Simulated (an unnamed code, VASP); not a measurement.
## W3N in VASP and in the unnamed code

File INCAR:

```
PREC = Accurate
ENCUT = 910
EDIFF = 1E-6
ISMEAR = 0
SIGMA = 0.1
LREAL = F
LASPH = T
NELM = 120
ALGO = Normal
ISIF = 2
LWAVE = F
LCHARG = T
GGA = PS
LELF = T
LVHAR = T
NBANDS = 32
GGA_COMPAT = F
```

Contents of KPOINTS:

```
regular mesh
0
Gamma
  9 9 4
```

The input POSCAR:

```
W3N
1.0
    2.9359277040      0.0000000000      0.0000000000
   -1.4679638521      2.5425879754      0.0000000000
    0.0000000000      0.0000000000      7.2851881508
W N
3 1
Direct
    0.0000000000      0.0000000000      0.5000000000
    0.3333333300      0.6666666700      0.1739300000
    0.6666666700      0.3333333300      0.8260700000
    0.0000000000      0.0000000000      0.0000000000
```

Input for the unnamed code:

```yaml
crystal:
  lattice:
    - [2.935927704, 0.0, 0.0]
    - [-1.4679638521, 2.5425879754, 0.0]
    - [0.0, 0.0, 7.2851881508]
  atoms:
    - { symbol: W, position: [0.0, 0.0, 0.5] }
    - { symbol: W, position: [0.33333333, 0.66666667, 0.17393] }
    - { symbol: W, position: [0.66666667, 0.33333333, 0.82607] }
    - { symbol: "N", position: [0.0, 0.0, 0.0] }
basis:
  ecutwfc: 420
kpoints:
  mp_grid: { grid: [9, 9, 4] }
hamiltonian:
  xc: pbesol
scf:
  occupations: { method: gaussian, width: 0.1 }
output:
  forces: true
  stress: true
  eigenvalues: true
```

Alike in both runs: task single point; functional PBEsol; k mesh 9 × 9 × 4; occupations gaussian, width 0.1 eV; no spin polarisation.

|  | VASP | unnamed code |
| --- | --- | --- |
| version | VASP 6.6.1 | unnamed code |
| potentials or method | VASP PAW PBE potentials, release 64 (W_sv, N_h), cutoff 910 eV | scalar-relativistic, plane waves, PAW |
| valence electrons in the cell | 47 | 47 |

```csv
,VASP,unnamed code,unnamed code less VASP
gap on the k mesh at the Fermi level (eV),none,none,-
rms of the force components (eV/Å),0.869,0.827,-0.0426
```

VASP's potentials were made for PBE, not for PBEsol. Atom by atom the forces differ by 0.043 eV/Å (rms over components). A gap of «none» marks a metal or a gap that the smearing closes.

Neither program's run includes spin-orbit coupling. Noted on VASP's run: the cutoff is short for stress, so the pressure is rough.

How long it took:

- unnamed code: 6.3 s of wall time on 1 thread (processor not recorded), started by `dft run input.yaml --threads 1 --pin off --max-ram 1331MiB --backend cpu --events-out ev --progress --plain --runs-dir out`.

Each time is that of a single run on a shared host, so it is rough. A run may also have computed things that aren't shown. The unnamed code was a development build.
